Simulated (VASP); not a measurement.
# Ti2O (P-3m1) in VASP: single point with PBEsol

Aim: the single point of Ti2O with PBEsol.

Program: VASP 6.6.1. These are calculated values, not measurements. Logs are shortened: lines on timing, memory, paths and dates and some standing lists are left out, and cuts for length are marked.

### Step 1. The cell of the first run

Symmetry: P-3m1, No. 164, trigonal system. Conventional cell: a = 2.919 Å, b = 2.919 Å, c = 4.713 Å, α = 90.00°, β = 90.00°, γ = 120.00°. Within 2.8 Å of Ti (site symmetry 3m) lie 3 O at 2.14 Å and 3 Ti at 2.68 Å. O (site symmetry -3m) has 6 Ti at 2.14 Å within 2.8 Å.

### Step 2. Single point, PBEsol

INCAR reads:

```
PREC = Accurate ; ENCUT = 600
EDIFF = 1E-6 ; ISMEAR = 1
SIGMA = 0.15 ; LREAL = False
LASPH = True ; NELM = 120
ALGO = Normal ; ISIF = 2
LWAVE = False ; LCHARG = True
GGA = PS ; LELF = True
LVHAR = True ; NBANDS = 22
GGA_COMPAT = False
```

KPOINTS reads:

```
regular mesh
0
Gamma
  8 8 5
```

POSCAR reads:

```
Ti2O
1.0
    2.9194000000      0.0000000000      0.0000000000
   -1.4597000000      2.5282750000      0.0000000000
    0.0000000000      0.0000000000      4.7130000000
Ti O
2 1
Direct
    0.6666666667      0.3333333333      0.2787400000
    0.3333333333      0.6666666667      0.7212600000
    0.0000000000      0.0000000000      0.0000000000
```

Potentials or basis: VASP PAW PBE potentials, release 64 (Ti_sv, O).

The run is started by

```bash
$ cat potpaw_PBE.64/Ti_sv/POTCAR potpaw_PBE.64/O/POTCAR > POTCAR
$ mpirun -np 1 vasp_std > vasp.out
```

OUTCAR:

```text
PREC = Accurate
   ENCUT = 600
   EDIFF = 1E-6
   ISMEAR = 1
   LREAL = False
   LASPH = True
   NELM = 120
   ISIF = 2
   GGA = PS

 ion  position               nearest neighbor table
   1  0.667  0.333  0.279-   3 2.14   3 2.14   3 2.14   2 2.68   2 2.68   2 2.68
   2  0.333  0.667  0.721-   3 2.14   3 2.14   3 2.14   1 2.68   1 2.68   1 2.68
   3  0.000  0.000  0.000-   1 2.14   2 2.14   1 2.14   2 2.14   1 2.14   2 2.14

  LATTYP: Found a hexagonal cell.
 ALAT       =     2.9194000000
 C/A-ratio  =     1.6143728163

  Lattice vectors:

 A1 = (   2.9194000000,   0.0000000000,   0.0000000000)
 A2 = (  -1.4597000000,   2.5282750000,   0.0000000000)
 A3 = (   0.0000000000,   0.0000000000,   4.7130000000)

Analysis of symmetry for initial positions (statically):
=====================================================================
 Subroutine PRICEL returns:
 Original cell was already a primitive cell.

 Routine SETGRP: Setting up the symmetry group for a
 hexagonal supercell.

 Subroutine GETGRP returns: Found 12 space group operations
 (whereof 12 operations were pure point group operations)
 out of a pool of 24 trial point group operations.

The static configuration has the point symmetry D_3d.

Analysis of symmetry for dynamics (positions and initial velocities):
=====================================================================
 Subroutine PRICEL returns:
 Original cell was already a primitive cell.

 Routine SETGRP: Setting up the symmetry group for a
 hexagonal supercell.

 Subroutine GETGRP returns: Found 12 space group operations
 (whereof 12 operations were pure point group operations)
 out of a pool of 24 trial point group operations.

The dynamic configuration has the point symmetry D_3d.

 Subroutine INISYM returns: Found 12 space group operations
 (whereof 12 operations are pure point group operations),
 and found     1 'primitive' translations

----------------------------------------------------------------------------------------

                                     Primitive cell

  volume of cell :      34.7869

  direct lattice vectors                    reciprocal lattice vectors
     2.919400000  0.000000000  0.000000000     0.342536138  0.197763297  0.000000000
    -1.459700000  2.528275000  0.000000000     0.000000000  0.395526594  0.000000000
     0.000000000  0.000000000  4.713000000     0.000000000  0.000000000  0.212179079

  length of vectors
     2.919400000  2.919400378  4.713000000     0.395526645  0.395526594  0.212179079

  position of ions in fractional coordinates (direct lattice)
     0.666666667  0.333333333  0.278740000
     0.333333333  0.666666667  0.721260000
     0.000000000  0.000000000  0.000000000

  ion indices of the primitive-cell ions
   primitive index   ion index
                 1           1
                 2           2
                 3           3

----------------------------------------------------------------------------------------

 KPOINTS: regular mesh

Automatic generation of k-mesh.
 Grid dimensions read from file:
 generate k-points for:    8    8    5

 Generating k-lattice:

  Cartesian coordinates                     Fractional coordinates (reciprocal lattice)
     0.042817017  0.024720412  0.000000000     0.125000000 -0.000000000  0.000000000
     0.000000000  0.049440824  0.000000000     0.000000000  0.125000000  0.000000000
     0.000000000  0.000000000  0.042435816     0.000000000  0.000000000  0.200000000

  Length of vectors
     0.049440831  0.049440824  0.042435816

  Shift w.r.t. Gamma in fractional coordinates (k-lattice)
     0.000000000  0.000000000  0.000000000

 Subroutine IBZKPT returns following result:
 ===========================================

 Found     40 irreducible k-points:

 Following reciprocal coordinates:
            Coordinates               Weight
  0.000000  0.000000  0.000000      1.000000
  0.125000 -0.000000  0.000000      6.000000
  0.250000 -0.000000  0.000000      6.000000
  0.375000  0.000000  0.000000      6.000000
  0.500000 -0.000000  0.000000      3.000000
  0.125000  0.125000  0.000000      6.000000
[... 16 lines left out ...]
 -0.125000  0.500000  0.200000     12.000000
  0.250000  0.250000  0.200000     12.000000
 [... further k-points ...]
   k-points           NKPTS =     40   k-points in BZ     NKDIM =     40   number of bands    NBANDS=     22
   number of dos      NEDOS =    301   number of ions     NIONS =      3
   total plane-waves  NPLWV =  23040
   dimension x,y,z NGX =    24 NGY =   24 NGZ =   40
   dimension x,y,z NGXF=    48 NGYF=   48 NGZF=   80
   ions per type =               2   1
   NGX,Y,Z   is equivalent  to a cutoff of  13.67, 13.67, 14.11 a.u.
   NGXF,Y,Z  is equivalent  to a cutoff of  27.33, 27.33, 28.22 a.u.
 SYSTEM =  unknown system
   PREC   = accura    normal or accurate (medium, high low for compatibility)
   ISTART =      0    job   : 0-new  1-cont  2-samecut
   ICHARG =      2    charge: 1-file 2-atom 10-const
   ISPIN  =      1    spin polarized calculation?
   LNONCOLLINEAR =      F non collinear calculations
   LSORBIT =      F    spin-orbit coupling
   LASPH  =      T    aspherical Exc in radial PAW
   ENCUT  =  600.0 eV  44.10 Ry    6.64 a.u.   5.83  5.83  9.41*2*pi/ulx,y,z
   NELM   =    120;   NELMIN=  2; NELMDL= -5     # of ELM steps
   EDIFF  = 0.1E-05   stopping-criterion for ELM
   LREAL  =      F    real-space projection
   EDIFFG = 0.1E-04   stopping-criterion for IOM
   NSW    =      0    number of steps for IOM
   IBRION =     -1    ionic relax: 0-MD 1-quasi-New 2-CG
   NFREE  =      0    steps in history (QN), initial steepest desc. (CG)
   ISIF   =      2    stress and relaxation
   ISYM   =      2    0-nonsym 1-usesym 2-fastsym
   POTIM  = 0.5000    time-step for ionic-motion
   TEBEG  =    0.0;   TEEND  =   0.0 temperature during run
   PSTRESS=    0.0 pullay stress
   NELECT =      30.0000    total number of electrons
   NUPDOWN=      -1.0000    fix difference up-down
   EMIN   =  10.00;   EMAX   =-10.00  energy-range for DOS
   EFERMI =   0.00;   METHOD = LEGACY
   ISMEAR =     1;   SIGMA  =   0.15  broadening in eV -4-tet -1-fermi 0-gaus
   EFERMI_NEDOS =   21; number of points for ismear=-14 and -15
   IALGO  =     38    algorithm
   IMIX   =      4    mixing-type and parameters
     AMIX     =   0.40;   BMIX     =  1.00
     AMIX_MAG =   1.60;   BMIX_MAG =  1.00
  volume/ion in A,a.u.               =      11.60        78.25
  Fermi-wavevector in a.u.,A,eV,Ry     =   1.558273  2.944708 33.037855  2.428214
  Thomas-Fermi vector in A             =   2.661801
   LORBIT       =      0    0 simple, 1 ext, 2 COOP (PROOUT), +10 PAW based schemes
   GGA     = PS    functional components
   LHFCALC =     F    Hartree Fock is set to
   AEXX    =    0.0000 exact exchange contribution
   IVDW    =     0    specifies the selected vdW correction
   LEPSILON=     F    determine dielectric tensor
   LRPA    =     F    only Hartree local field effects (RPA)
 non-spin polarized calculation
 Methfessel and Paxton  Order N= 1 SIGMA  =   0.15
  energy-cutoff  :      600.00
  volume of cell :       34.79
 maximum number of plane-waves:      1174
 NGX is ok and might be reduce to    24

 number of electron      29.9999995 magnetization

 Free energy of the ion-electron system (eV)
  ---------------------------------------------------
  ext. energy  EPLUGINS =         0.00000000
  ---------------------------------------------------
  free energy    TOTEN  =       -27.52236657 eV

  energy without entropy =      -27.52231537  energy(sigma->0) =      -27.52234951

 E-fermi :  10.3383     XC(G=0): -12.7151

 val. band max:       10.3093317853   @ k =   0.3750   0.1250   0.4000
 cond. band min:      10.3421717044   @ k =   0.0000   0.1250   0.2000
 fundamental gap:      0.0328399191
 Fermi energy:        10.3382580421

 k-point     1 :       0.0000    0.0000    0.0000
  band No.  band energies     occupation
      1     -46.6217      2.00000
      2     -46.4370      2.00000
      3     -23.4605      2.00000
      4     -22.6725      2.00000
      5     -22.6725      2.00000
      6     -22.5579      2.00000
[... 14 lines left out ...]
     21      11.6509     -0.00000
     22      14.4781      0.00000

 k-point     2 :       0.1250   -0.0000    0.0000
  band No.  band energies     occupation
      1     -46.6033      2.00000
      2     -46.4310      2.00000
      3     -23.4122      2.00000
      4     -22.7755      2.00000
      5     -22.7013      2.00000
      6     -22.6362      2.00000
[... 14 lines left out ...]
     21      12.1251     -0.00000
     22      13.8031      0.00000

 k-point     3 :       0.2500   -0.0000    0.0000
  band No.  band energies     occupation
      1     -46.5561      2.00000
      2     -46.4186      2.00000
      3     -23.2884      2.00000
      4     -22.9950      2.00000
      5     -22.8310      2.00000
      6     -22.7657      2.00000
[... 14 lines left out ...]
     21      12.8645     -0.00000
     22      13.5278      0.00000

 k-point     4 :       0.3750    0.0000    0.0000
  band No.  band energies     occupation
      1     -46.5023      2.00000
      2     -46.4125      2.00000
      3     -23.2129      2.00000
      4     -23.1779      2.00000
      5     -22.9530      2.00000
      6     -22.8257      2.00000
[... 14 lines left out ...]
     21      13.3067     -0.00000
     22      13.8119      0.00000

 k-point     5 :       0.5000   -0.0000    0.0000
  band No.  band energies     occupation
      1     -46.4748      2.00000
      2     -46.4151      2.00000
      3     -23.3023      2.00000
      4     -23.1818      2.00000
      5     -22.9116      2.00000
      6     -22.8497      2.00000
[... 417 lines left out ...]
 k-point    22 :       0.3750    0.1250    0.2000
  band No.  band energies     occupation
      1     -46.4720      2.00000
      2     -46.4179      2.00000
      3     -23.2972      2.00000
      4     -23.1843      2.00000
      5     -22.9038      2.00000
      6     -22.8530      2.00000
[... 14 lines left out ...]
     21      13.6088      0.00000
     22      14.2607      0.00000

 k-point    23 :      -0.1250    0.5000    0.2000
  band No.  band energies     occupation
      1     -46.4718      2.00000
      2     -46.4181      2.00000
      3     -23.2835      2.00000
      4     -23.1638      2.00000
      5     -22.9740      2.00000
      6     -22.8186      2.00000
[... 14 lines left out ...]
     21      13.5737      0.00000
     22      14.0677      0.00000

 k-point    24 :       0.2500    0.2500    0.2000
  band No.  band energies     occupation
      1     -46.4722      2.00000
      2     -46.4177      2.00000
      3     -23.1958      2.00000
      4     -23.1771      2.00000
      5     -23.0091      2.00000
      6     -22.8065      2.00000
[... 14 lines left out ...]
     21      13.6522      0.00000
     22      14.2518      0.00000

 [... further k-points ...]

------------------------ aborting loop because EDIFF is reached ----------------------------------------

  FORCE on cell =-STRESS in cart. coord.  units (eV):
  Direction    XX          YY          ZZ          XY          YZ          ZX
  --------------------------------------------------------------------------------------
  -------------------------------------------------------------------------------------
  Total        0.6241444      0.6241446      1.7172394      0.0000000      0.0000000      0.0000000
  in kB       28.7461921     28.7462020     79.0908178      0.0000000      0.0000000      0.0000000
  external PRESSURE =      45.5277373 kB  Pullay stress =       0.0000000 kB

 VOLUME and BASIS-vectors are now :
 -----------------------------------------------------------------------------
  energy-cutoff  :      600.00
  volume of cell :       34.79
      direct lattice vectors                 reciprocal lattice vectors
     2.919400000  0.000000000  0.000000000     0.342536138  0.197763297  0.000000000
    -1.459700000  2.528275000  0.000000000     0.000000000  0.395526594  0.000000000
     0.000000000  0.000000000  4.713000000     0.000000000  0.000000000  0.212179079

 POSITION                                       TOTAL-FORCE (eV/Angst)
 -----------------------------------------------------------------------------------
      1.45970      0.84276      1.31370         0.000000      0.000000     -1.312323
     -0.00000      1.68552      3.39930        -0.000000     -0.000000      1.312323
      0.00000      0.00000      0.00000        -0.000000      0.000000      0.000000
 -----------------------------------------------------------------------------------
    total drift:                               -0.000000      0.000000      0.000000

  FREE ENERGIE OF THE ION-ELECTRON SYSTEM (eV)
  ---------------------------------------------------
  free  energy   TOTEN  =       -27.5223665742 eV

  energy  without entropy=      -27.5223153684  energy(sigma->0) =      -27.52234951
```

It took 38 s on 1 thread of Intel Xeon 8481C, shared host; peak memory 0.18 GiB.

What came out:

- Free energy: -27.5224 eV
- Pressure: 4.6 GPa
- Largest force: 1.312 eV/Å
- Band gap on the k mesh: zero (bands 15 and 16 overlap by 0.66 eV)

Forces in eV/Å, atoms in the order of the input:
```
Ti   0.000  0.000 -1.312
Ti   0.000  0.000  1.312
O    0.000  0.000  0.000
```

Stress tensor (GPa, compression positive):
```
2.87 0.00 0.00
0.00 2.87 0.00
0.00 0.00 7.91
```

Caveat: the stress differs along the axes, from 3 to 8 GPa; the PAW data sets were made with another functional, which shifts forces and pressure a little.

The gap in the log of VASP goes by the Fermi energy; the results here count the filled bands.